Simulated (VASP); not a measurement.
# TePt (P6_3/mmc) in VASP: relaxation of cell and atoms with PBEsol

Aim: the relaxation of cell and atoms of TePt with PBEsol.

Everything below comes from runs of VASP 6.6.1. Logs are shortened: lines on timing, memory, paths and dates and some standing lists are left out, and cuts for length are marked.

## Step 1: The cell of the first run

The structure is hexagonal, space group P6_3/mmc (No. 194). The conventional cell has a = 4.111 Å, b = 4.111 Å, c = 5.446 Å, α = 90.00°, β = 90.00°, γ = 120.00°. Within 3.7 Å of Te (site symmetry -6m2) lie 6 Pt at 2.74 Å and 6 Te at 3.61 Å. Within 3.6 Å of Pt (site symmetry -3m) lie 2 Pt at 2.72 Å and 6 Te at 2.74 Å.

## Step 2: Relaxation of cell and atoms, PBEsol

INCAR

```
SYSTEM = TePt
PREC = Accurate ; ENCUT = 500
EDIFF = 1E-7 ; ISMEAR = -1
SIGMA = 0.1 ; LREAL = .False.
LASPH = .True. ; NELM = 120
ALGO = Normal ; ISIF = 3
LWAVE = .False. ; LCHARG = .False.
GGA = PS ; IBRION = 2
NSW = 60 ; EDIFFG = -0.01
GGA_COMPAT = .False. ; NELMIN = 4
```

KPOINTS

```
Automatic mesh
0
Gamma
  6 6 4
  0 0 0
```

POSCAR

```
TePt
1.0
    4.1110000000      0.0000000000      0.0000000000
   -2.0555000000      3.5602304300      0.0000000000
    0.0000000000      0.0000000000      5.4460000000
Te Pt
2 2
Direct
    0.3333333333      0.6666666667      0.2500000000
    0.6666666667      0.3333333333      0.7500000000
    0.0000000000      0.0000000000      0.0000000000
    0.0000000000      0.0000000000      0.5000000000
```

Potentials or basis: VASP PAW PBE potentials, release 64 (Te, Pt).

On the command line:

```console
$ cat potpaw_PBE.64/Te/POTCAR potpaw_PBE.64/Pt/POTCAR > POTCAR
$ mpirun -np 1 vasp_std > vasp.out
```

OUTCAR:

```text
SYSTEM = TePt
   PREC = Accurate
   ENCUT = 500
   EDIFF = 1E-7
   ISMEAR = -1
   LREAL = .False.
   LASPH = .True.
   NELM = 120
   ISIF = 3
   GGA = PS
   IBRION = 2
   NSW = 60
   EDIFFG = -0.01
   NELMIN = 4

 ion  position               nearest neighbor table
   1  0.333  0.667  0.250-   3 2.74   4 2.74   3 2.74   4 2.74   3 2.74   4 2.74   2 3.61   2 3.61
                             2 3.61   2 3.61   2 3.61   2 3.61
   2  0.667  0.333  0.750-   3 2.74   4 2.74   3 2.74   4 2.74   3 2.74   4 2.74   1 3.61   1 3.61
                             1 3.61   1 3.61   1 3.61   1 3.61
   3  0.000  0.000  0.000-   4 2.72   4 2.72   1 2.74   2 2.74   2 2.74   1 2.74   2 2.74   1 2.74

   4  0.000  0.000  0.500-   3 2.72   3 2.72   1 2.74   2 2.74   2 2.74   1 2.74   2 2.74   1 2.74

  LATTYP: Found a hexagonal cell.
 ALAT       =     4.1110000000
 C/A-ratio  =     1.3247385064

  Lattice vectors:

 A1 = (   4.1110000000,   0.0000000000,   0.0000000000)
 A2 = (  -2.0555000000,   3.5602304300,   0.0000000000)
 A3 = (   0.0000000000,   0.0000000000,   5.4460000000)

Analysis of symmetry for initial positions (statically):
=====================================================================
 Subroutine PRICEL returns:
 Original cell was already a primitive cell.

 Routine SETGRP: Setting up the symmetry group for a
 hexagonal supercell.

 Subroutine GETGRP returns: Found 24 space group operations
 (whereof 12 operations were pure point group operations)
 out of a pool of 24 trial point group operations.

The static configuration has the point symmetry D_3d.
 The point group associated with its full space group is D_6h.

Analysis of symmetry for dynamics (positions and initial velocities):
=====================================================================
 Subroutine PRICEL returns:
 Original cell was already a primitive cell.

 Routine SETGRP: Setting up the symmetry group for a
 hexagonal supercell.

 Subroutine GETGRP returns: Found 24 space group operations
 (whereof 12 operations were pure point group operations)
 out of a pool of 24 trial point group operations.

The dynamic configuration has the point symmetry D_3d.
 The point group associated with its full space group is D_6h.

 Subroutine INISYM returns: Found 24 space group operations
 (whereof 12 operations are pure point group operations),
 and found     1 'primitive' translations

----------------------------------------------------------------------------------------

                                     Primitive cell

  volume of cell :      79.7082

  direct lattice vectors                    reciprocal lattice vectors
     4.111000000  0.000000000  0.000000000     0.243249818  0.140440348  0.000000000
    -2.055500000  3.560230430  0.000000000     0.000000000  0.280880696  0.000000000
     0.000000000  0.000000000  5.446000000     0.000000000  0.000000000  0.183621006

  length of vectors
[... 71 lines left out ...]
   NGXF,Y,Z  is equivalent  to a cutoff of  24.26, 24.26, 24.42 a.u.
 SYSTEM =  TePt
   PREC   = accura    normal or accurate (medium, high low for compatibility)
   ISTART =      0    job   : 0-new  1-cont  2-samecut
   ICHARG =      2    charge: 1-file 2-atom 10-const
   ISPIN  =      1    spin polarized calculation?
   LNONCOLLINEAR =      F non collinear calculations
   LSORBIT =      F    spin-orbit coupling
   LASPH  =      T    aspherical Exc in radial PAW
   ENCUT  =  500.0 eV  36.75 Ry    6.06 a.u.   7.50  7.50  9.93*2*pi/ulx,y,z
   NELM   =    120;   NELMIN=  4; NELMDL= -5     # of ELM steps
   EDIFF  = 0.1E-06   stopping-criterion for ELM
   LREAL  =      F    real-space projection
   EDIFFG = -.1E-01   stopping-criterion for IOM
   NSW    =     60    number of steps for IOM
   IBRION =      2    ionic relax: 0-MD 1-quasi-New 2-CG
   NFREE  =      1    steps in history (QN), initial steepest desc. (CG)
   ISIF   =      3    stress and relaxation
   ISYM   =      2    0-nonsym 1-usesym 2-fastsym
   POTIM  = 0.5000    time-step for ionic-motion
   TEBEG  =    0.0;   TEEND  =   0.0 temperature during run
   PSTRESS=    0.0 pullay stress
   NELECT =      32.0000    total number of electrons
   NUPDOWN=      -1.0000    fix difference up-down
   EMIN   =  10.00;   EMAX   =-10.00  energy-range for DOS
   EFERMI =   0.00;   METHOD = LEGACY
   ISMEAR =    -1;   SIGMA  =   0.10  broadening in eV -4-tet -1-fermi 0-gaus
   EFERMI_NEDOS =   21; number of points for ismear=-14 and -15
   IALGO  =     38    algorithm
   IMIX   =      4    mixing-type and parameters
     AMIX     =   0.40;   BMIX     =  1.00
     AMIX_MAG =   1.60;   BMIX_MAG =  1.00
  volume/ion in A,a.u.               =      19.93       134.47
  Fermi-wavevector in a.u.,A,eV,Ry     =   1.207694  2.282212 19.844451  1.458526
  Thomas-Fermi vector in A             =   2.343325
   LORBIT       =      0    0 simple, 1 ext, 2 COOP (PROOUT), +10 PAW based schemes
   GGA     = PS    functional components
   LHFCALC =     F    Hartree Fock is set to
   AEXX    =    0.0000 exact exchange contribution
   IVDW    =     0    specifies the selected vdW correction
   LEPSILON=     F    determine dielectric tensor
   LRPA    =     F    only Hartree local field effects (RPA)
 conjugate gradient relaxation of ions
 non-spin polarized calculation
  energy-cutoff  :      500.00
  volume of cell :       79.71
 maximum number of plane-waves:      2048
 NGX is ok and might be reduce to    30

--------------------------------------- Ionic step        1  -------------------------------------------

 number of electron      32.0000001 magnetization

 Free energy of the ion-electron system (eV)
  ---------------------------------------------------
  ext. energy  EPLUGINS =         0.00000000
  ---------------------------------------------------
  free energy    TOTEN  =       -21.70085198 eV

  energy without entropy =      -21.63554142  energy(sigma->0) =      -21.66819670

 E-fermi :  10.6523     XC(G=0): -11.7326

 val. band max:       10.5937628716   @ k =   0.3333  -0.0000   0.5000
 cond. band min:      10.7564959242   @ k =   0.3333   0.1667   0.2500
 fundamental gap:      0.1627330526
 Fermi energy:        10.6522963404

 k-point     1 :       0.0000    0.0000    0.0000
  band No.  band energies     occupation
      1      -4.0390      2.00000
      2      -0.8807      2.00000
      3       2.7856      2.00000
      4       3.9617      2.00000
      5       3.9617      2.00000
      6       4.5581      2.00000
[... 775 lines left out ...]
--------------------------------------- Ionic step        9  -------------------------------------------

 number of electron      31.9999998 magnetization

 Free energy of the ion-electron system (eV)
  ---------------------------------------------------
  ext. energy  EPLUGINS =         0.00000000
  ---------------------------------------------------
  free energy    TOTEN  =       -21.89740816 eV

  energy without entropy =      -21.82622558  energy(sigma->0) =      -21.86181687

 E-fermi :   9.4231     XC(G=0): -11.3778

 val. band max:        9.3127775574   @ k =   0.1667   0.0000   0.5000
 cond. band min:       9.4271480340   @ k =   0.3333  -0.0000   0.5000
 fundamental gap:      0.1143704766
 Fermi energy:         9.4230646239

 k-point     1 :       0.0000    0.0000    0.0000
  band No.  band energies     occupation
      1      -4.5751      2.00000
      2      -1.7926      2.00000
      3       2.2709      2.00000
      4       3.3338      2.00000
      5       3.3338      2.00000
      6       3.8932      2.00000
[... 503 lines left out ...]
  FREE ENERGIE OF THE ION-ELECTRON SYSTEM (eV)
  ---------------------------------------------------
  free  energy   TOTEN  =       -21.8974081626 eV

  energy  without entropy=      -21.8262255850  energy(sigma->0) =      -21.86181687

 reached required accuracy - stopping structural energy minimisation
```

OSZICAR:

```text
N       E                     dE             d eps       ncg     rms          rms(c)
DAV:   1     0.175355683798E+03    0.17536E+03   -0.14104E+04   840   0.138E+03
DAV:   2    -0.127816659095E+02   -0.18814E+03   -0.17644E+03   984   0.263E+02
DAV:   3    -0.220032279863E+02   -0.92216E+01   -0.88852E+01  1016   0.549E+01
DAV:   4    -0.221600937065E+02   -0.15687E+00   -0.15643E+00   996   0.783E+00
[... 93 lines left out ...]
DAV:   3    -0.218974218349E+02    0.61115E-04   -0.15110E-04   860   0.105E-01    0.541E-02
DAV:   4    -0.218974105144E+02    0.11321E-04   -0.26454E-05   884   0.238E-02    0.240E-02
DAV:   5    -0.218974074949E+02    0.30194E-05   -0.18504E-05   956   0.237E-02    0.169E-02
DAV:   6    -0.218974082353E+02   -0.74039E-06   -0.13141E-06   972   0.771E-03    0.141E-02
DAV:   7    -0.218974081626E+02    0.72763E-07   -0.64832E-08   424   0.220E-03
   9 F= -.21897408E+02 E0= -.21861817E+02  d E =-.451118E-04
```

It took 3.2 min on 1 thread of Intel Xeon 8481C, shared host; peak memory 0.21 GiB.

Results:

```yaml
Free_energy: -21.8974 eV
Relaxed_volume: 21.38 Å³/atom
Relaxed_cell: a = 4.227 Å, b = 4.227 Å, c = 5.526 Å, α = 90.00°, β = 90.00°, γ = 120.00°
Space_group_after_relaxing_to_0.1_Å: P6_3/mmc (No. 194)
Energy_gained_by_relaxing: 49.1 meV/atom
Ionic_steps: 9
Pressure_after_relaxing: 0.0 GPa
Band_gap_on_the_k_mesh: zero (bands 16 and 17 overlap by 1.42 eV)
```

Step by step:
```
step  energy change (eV)  largest force (eV/Å)  pressure (GPa)  volume (Å³)
   1              0.0000                0.0000           11.49        79.71
   2              0.3468                0.0000          -12.83        97.35
   3             -0.1935                0.0000           -0.42        85.74
   4             -0.1938                0.0000           -0.08        85.53
   5             -0.1938                0.0000            0.11        85.41
   6             -0.1963                0.0000            0.14        85.42
   7             -0.1965                0.0000            0.16        85.42
   8             -0.1964                0.0000           -0.23        85.67
   9             -0.1966                0.0000            0.00        85.52
```

Final structure:
```
Te Pt
1.0
     4.22734    0.00000    0.00000
    -2.11367    3.66099    0.00000
     0.00000    0.00000    5.52565
Te Pt
2 2
Cartesian
  0.0000 2.4407 1.3814
  2.1137 1.2203 4.1442
  0.0000 0.0000 5.5257
  0.0000 0.0000 2.7628
```

Caveat: the PAW data sets were made with another functional, which shifts forces and pressure a little; spin-orbit coupling is left out, which moves the levels of the heavy elements. Zero-point motion and thermal expansion aren't in these numbers.

The gap in the log of VASP goes by the Fermi energy; the results here count the filled bands.